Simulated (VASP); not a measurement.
Set up this calculation in VASP 6.6.1, as the native input.

| Quantity | Value |
| --- | --- |
| Task | single point |
| Functional | r2SCAN |
| Potentials or basis | VASP PAW PBE potentials, release 64 (Ni, Ge_d) |
| Cutoff | 690 eV |
| k mesh | 1 × 1 × 1 |
| Occupations | gaussian, width 0.1 eV |
| Spin | no spin polarisation |
| Dipole correction | no |
| Second try | not_converged |
| Further INCAR settings | ALGO = All; EDIFF = 1e-06; NBANDS = 30 |

The system is Ni3Ge.

```
CELL_PARAMETERS angstrom
3.49213 0.03304 0.01335
0.03304 3.51891 -0.03450
0.01335 -0.03450 3.51994
ATOMIC_POSITIONS crystal
Ni 0.47395 0.02326 0.51244
Ni 0.97756 0.46256 0.49582
Ni 0.46633 0.50021 0.96366
Ge 0.99678 0.02759 0.99531
```

One way to write it, as run:

POSCAR

```
Ni3Ge
1.0
    3.4921308755      0.0330371922      0.0133476459
    0.0330371922      3.5189143404     -0.0344976617
    0.0133476459     -0.0344976617      3.5199447481
Ni Ge
3 1
Direct
    0.4739496166      0.0232595574      0.5124385135
   -0.0224428142      0.4625648026      0.4958186937
    0.4663278887      0.5002115001     -0.0363427871
   -0.0032233850      0.0275891387     -0.0046931609
```

INCAR.step1

```
SYSTEM = Ni3Ge
  ALGO = All
  EDIFF = 1E-5
  ENCUT = 690
  GGA = PE
  GGA_COMPAT = .FALSE.
  ISEARCH = 1
  ISMEAR = 0
  LASPH = .TRUE.
  LCHARG = .FALSE.
  LREAL = .FALSE.
  LWAVE = .TRUE.
  NBANDS = 30
  NELM = 300
  PREC = Accurate
  SIGMA = 0.1
```

INCAR.step2

```
SYSTEM = Ni3Ge
  ALGO = All
  EDIFF = 1E-6
  ENCUT = 690
  GGA_COMPAT = .FALSE.
  ISEARCH = 1
  ISIF = 2
  ISMEAR = 0
  ISTART = 1
  LASPH = .TRUE.
  LCHARG = .FALSE.
  LMIXTAU = .TRUE.
  LREAL = .FALSE.
  LWAVE = .FALSE.
  METAGGA = R2SCAN
  NBANDS = 30
  NELM = 300
  PREC = Accurate
  SIGMA = 0.1
```

KPOINTS

```
k-points
0
G
  1 1 1
  0 0 0
```

Potentials or basis: VASP PAW PBE potentials, release 64 (Ni, Ge_d).

Command:

```bash
$ cat potpaw_PBE.64/Ni/POTCAR potpaw_PBE.64/Ge_d/POTCAR > POTCAR
$ cp INCAR.step1 INCAR
$ mpirun -np 4 vasp_gam > vasp.out
$ cp INCAR.step2 INCAR
$ mpirun -np 4 vasp_gam > vasp.out
```

It gave:

```
Pressure      : 36.2 GPa
Largest force : 4.026 eV/Å
```

Caveat: the k points lie up to 1.80 Å⁻¹ apart, too coarse for converged energies, forces and pressures; the PAW data sets were made with another functional, which shifts forces and pressure a little.

Run time: 36 s on 4 MPI ranks on Intel(R) Xeon(R) 6975P-C (Granite Rapids) (shared host), peak memory 0.11 GiB a rank.
